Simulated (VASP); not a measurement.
A run of VASP 6.6.1:

The input INCAR:

```
SYSTEM = V
PREC = Accurate
ENCUT = 520
EDIFF = 1E-7
ISMEAR = 0
SIGMA = 0.05
LREAL = .FALSE.
LASPH = .TRUE.
NELM = 150
ALGO = Normal
ISIF = 2
LWAVE = .FALSE.
LCHARG = .TRUE.
ISPIN = 2
MAGMOM = 0.05
LORBIT = 11
LMAXMIX = 4
GGA = PE
LELF = .TRUE.
LVHAR = .TRUE.
NBANDS = 16
```

The input KPOINTS:

```
regular mesh
0
G
  20 20 20
  0 0 0
```

POSCAR

```
V
1.0
   -1.4983961038      1.4983961038      1.4983961038
    1.4983961038     -1.4983961038      1.4983961038
    1.4983961038      1.4983961038     -1.4983961038
V
1
Direct
    0.0000000000      0.0000000000      0.0000000000
```

Potentials or basis: VASP PAW PBE potentials, release 64 (V_sv).

Run with:

```bash
$ cat potpaw_PBE.64/V_sv/POTCAR > POTCAR
$ mpirun -np 1 vasp_std > vasp.out
```

Hardware: 1 thread of Intel(R) Xeon(R) 6975P-C (Granite Rapids), with other jobs on the host.

**Question.** Estimate the wall time of this run.

**Answer.** Run time: 44 s on 1 thread of Intel(R) Xeon(R) 6975P-C (Granite Rapids) (shared host), peak memory 0.19 GiB. Counts: scf iterations 14, k points 256.
